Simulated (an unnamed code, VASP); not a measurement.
**BaTe in VASP and in the unnamed code**

The input INCAR:

```
SYSTEM = BaTe
PREC = Accurate
ENCUT = 600
EDIFF = 1E-6
ISMEAR = 0
SIGMA = 0.1
LREAL = .False.
LASPH = .True.
NELM = 60
ALGO = Normal
ISIF = 3
LWAVE = .False.
LCHARG = .False.
GGA = PE
IBRION = 2
NSW = 80
EDIFFG = -0.025
```

Contents of KPOINTS:

```
Automatic mesh
0
Gamma
  4 4 4
  0 0 0
```

Contents of POSCAR:

```
BaTe
1.0
    0.0914704644      3.4944614265      3.4788110746
    3.6473325797      3.6492510832     -0.0633191923
   -3.3459117897      7.0604005687     -3.6417592546
Ba Te
2 2
Direct
    0.7359630360      0.6988541708      0.7492046223
    0.2719294005      0.2211199037      0.2455211041
   -0.0584522261      0.0853558439      0.0190090677
    0.5505597896      0.4946700816      0.4862652060
```

Input for the unnamed code:

```yaml
crystal:
  lattice:
    - [0.0914704644, 3.4944614265, 3.4788110746]
    - [3.6473325797, 3.6492510832, -0.0633191923]
    - [-3.3459117897, 7.0604005687, -3.6417592546]
  atoms:
    - { symbol: Ba, position: [0.735963036, 0.6988541708, 0.7492046223] }
    - { symbol: Ba, position: [0.2719294005, 0.2211199037, 0.2455211041] }
    - { symbol: Te, position: [-0.0584522261, 0.0853558439, 0.0190090677] }
    - { symbol: Te, position: [0.5505597896, 0.4946700816, 0.486265206] }
basis:
  ecutwfc: 420
kpoints:
  mp_grid: { grid: [4, 4, 4] }
hamiltonian:
  xc: pbe
scf:
  occupations: { method: gaussian, width: 0.1 }
  lower_state_search: "off"
output:
  forces: true
  stress: true
  eigenvalues: true
relax:
  adjacent_minimum: "off"
  f_tol: 0.025
  max_steps: 60
  cell: { stress_tol: 0.25 }
```

Change from the starting cell: cell x2, atoms moved at random (sigma 0.15 Å) and cell strained at random (1.5 %), then relaxed without symmetry.

Alike in both runs: task relaxation of cell and atoms; functional PBE; k mesh 4 × 4 × 4; occupations gaussian, width 0.1 eV; no spin polarisation.

|  | VASP | unnamed code |
| --- | --- | --- |
| version | VASP 6.6.1 | unnamed code |
| potentials or method | VASP PAW PBE potentials, release 64 (Ba_sv, Te) | scalar-relativistic, plane waves, PAW |
| plane-wave cutoff (eV) | 600 | 420 |
| valence electrons in the cell | 32 | 52 |

```csv
,VASP,unnamed code,unnamed code less VASP
"gap on the k mesh at the Fermi level, each at its own relaxed structure (eV)",1.59,1.65,+0.061
relaxed volume (Å³/atom),44.55,44.20,-0.347
relaxed length of the cell vector where the two differ most in proportion (Å),8.673,8.653,-0.0194
```

VASP's potentials hold 32 valence electrons a cell and the unnamed code's 52, so a difference there can come from the potentials and not from the codes.

Neither program's run includes spin-orbit coupling.

Time and hardware:

- unnamed code: 88 s of wall time on 1 thread of an Intel Xeon Platinum 8259CL (Skylake/Cascade Lake), started by `dft run input.yaml --threads 1 --pin off --max-ram 2560MiB --backend cpu --events-out ev --progress --plain --runs-dir out`.

Each time is that of a single run on a host shared with other jobs, which can slow it. The unnamed code's time covers its whole relaxation, of 5 steps. The unnamed code was a development build. These times show the scale of the cost.
